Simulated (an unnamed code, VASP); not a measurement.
**One calculation of Cu, two programs**

```
CELL_PARAMETERS angstrom
-1.42751 1.42751 1.34118
1.42751 -1.42751 1.34118
1.42751 1.42751 -1.34118
ATOMIC_POSITIONS crystal
Cu 0.00000 0.00000 0.00000
```

Alike in both runs: functional LDA; k mesh 20 × 20 × 20; occupations gaussian, width 0.1 eV; no spin polarisation.

The unnamed code relaxed the structure, and its values are those at the end. VASP's run is a single point on that final structure, the one shown.

|  | VASP | unnamed code |
| --- | --- | --- |
| version | VASP 6.6.1 | unnamed code |
| potentials or method | VASP PAW LDA potentials, release 64 (Cu_sv_GW) | scalar-relativistic, plane waves, PAW |
| plane-wave cutoff (eV) | 820 | 420 |
| valence electrons in the cell | 19 | 19 |

|  | VASP | unnamed code | unnamed code less VASP |
| --- | --- | --- | --- |
| gap on the k mesh at the Fermi level (eV) | none | none | - |
| pressure (GPa) | -0.8 | 0.0 | +0.80 |

LDA's correlation is that of Perdew and Zunger in VASP and of Perdew and Wang (1992) in the unnamed code. A gap of «none» marks a metal or a gap that the smearing closes.

Time and hardware:

|  | unnamed code | VASP |
| --- | --- | --- |
| wall time | 43 s | not given |
| run on | 1 thread | 1 core |
| processor | Arm Neoverse V2 | AMD EPYC 7R13 (Zen 3) |
| launch command | `dft run input.yaml --threads 1 --pin off --max-ram 2560MiB --backend cpu --events-out ev --progress --plain --runs-dir out` | `mpirun -np 1 vasp_std > vasp.out` |

Each run was timed once on a host shared with other jobs, which can slow it. The unnamed code's time covers its whole relaxation, of 7 steps. The unnamed code was a development build.
